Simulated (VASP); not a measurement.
Cr:

```
Cr
1.0
     2.54246    0.00000    0.00000
    -1.27123    2.20183    0.00000
     0.00000    0.00000    2.37561
Cr
1
Direct
  0.00000 0.00000 0.00000
```

This isn't the form of Cr at room conditions, which is bcc.

```yaml
Program: VASP 6.6.1
Task: relaxation of cell and atoms
Functional: PBE
Potentials_or_basis: VASP PAW PBE potentials, release 64 (Cr_pv)
Cutoff: 600 eV
k_mesh: 9 × 9 × 8
Occupations: gaussian, width 0.1 eV
Spin: no spin polarisation
```

At the start: pressure -13.1 GPa; volume 13.30 Å³/atom.

Question: Where does the relaxation end?

Answer: Over 5 steps the energy falls by 44.2 meV/atom and the volume is 12.33 Å³/atom (-7.3 %); space group P6/mmm (No. 191, to 0.1 Å) before and after.

The path:
| step | energy change (eV) | largest force (eV/Å) | pressure (GPa) | volume (Å³) |
| --- | --- | --- | --- | --- |
| 1 | 0.0000 | 0.0000 | -13.14 | 13.30 |
| 2 | 0.0197 | 0.0000 | 21.54 | 11.31 |
| 3 | -0.0433 | 0.0000 | -0.07 | 12.34 |
| 4 | -0.0433 | 0.0000 | 0.25 | 12.33 |
| 5 | -0.0442 | 0.0000 | -0.02 | 12.33 |

Final structure:
```yaml
crystal:
  lattice:
    - [2.49470, 0.00000, 0.00000]
    - [-1.24735, 2.16048, 0.00000]
    - [0.00000, 0.00000, 2.28794]
  atoms:
    - { symbol: Cr, position: [0.00000, 0.00000, 0.00000] }
```

Caveat: the run has no spin polarisation.

Timing: the PBE cell relaxation behind this took 25 s of wall time on one MPI rank of Intel Xeon Platinum 8488C (Sapphire Rapids). Launch command: `mpirun -np 1 vasp_std > vasp.out`. The host was shared with other jobs, which can slow a run.
